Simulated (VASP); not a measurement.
YN: single point with PBE

The system is YN.

```
Y N
1.0
     0.00000    2.35060    2.35060
     2.35060    0.00000    2.35060
     2.35060    2.35060    0.00000
Y N
1 1
Direct
  0.00000 0.00000 0.00000
  0.50000 0.50000 0.50000
```

```yaml
Program: VASP 6.6.1
Task: single point
Functional: PBE
Potentials_or_basis: VASP PAW PBE potentials, release 64 (Y_sv, N)
Cutoff: 600 eV
k_mesh: 12 × 12 × 12
Occupations: gaussian, width 0.01 eV
Spin: no spin polarisation
```

```yaml
Pressure: 26.2 GPa
Band_gap_on_the_k_mesh: zero (bands 8 and 9 overlap by 0.04 eV)
```

Levels at points of the mesh, in eV from the Fermi level:
```tsv
k point	band 6	band 7	band 8	band 9	band 10	band 11
(0.00, 0.00, 0.00)	0.02	0.02	0.02	3.33	3.33	3.33
(0.50, 0.00, 0.00)	-4.40	-2.57	-2.57	6.35	7.12	7.12
(0.50, 0.50, 0.00)	-1.18	-0.25	-0.25	-0.02	7.65	8.53
```

It took 17 s on 1 thread of Intel(R) Xeon(R) 6975P-C (Granite Rapids), on a shared host, peak memory 0.2 GiB.

Caveat: the cell stands under pressure; semilocal functionals underestimate gaps, and a narrow one can read as zero.
